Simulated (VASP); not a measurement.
LiF: single point with PBE

The system is LiF.

```
CELL_PARAMETERS angstrom
0.00000 1.99225 1.99225
1.99225 0.00000 1.99225
1.99225 1.99225 0.00000
ATOMIC_POSITIONS crystal
Li 0.00000 0.00000 0.00000
F 0.50000 0.50000 0.50000
```

* Program: VASP 6.6.1
* Task: single point
* Functional: PBE
* Potentials or basis: VASP PAW PBE potentials, release 64 (Li_sv, F)
* Cutoff: 750 eV
* k mesh: 10 × 10 × 10
* Occupations: gaussian, width 0.02 eV
* Spin: no spin polarisation
* Dipole correction: no
* Further INCAR settings: ALGO = Normal; EDIFF = 1e-06; NBANDS = 12

```
Pressure               : 4.0 GPa
Band gap on the k mesh : 9.37 eV
```

Levels at points of the mesh, in eV from the valence-band top:
```
           k point  band 3  band 4  band 5  band 6  band 7  band 8
(0.00, 0.00, 0.00)    0.00    0.00    0.00    9.37   24.41   24.41
(0.50, 0.00, 0.00)   -2.62   -0.24   -0.24   10.95   17.12   19.16
(0.50, 0.50, 0.00)   -3.15   -1.05   -1.05   15.12   16.63   17.83
```

Run time: 15 s on 1 thread of Intel(R) Xeon(R) Platinum 8259CL CPU @ 2.50GHz (Skylake/Cascade Lake) (shared host), peak memory 0.15 GiB.

Caveat: the cell stands under pressure. A k mesh can miss the band edges.
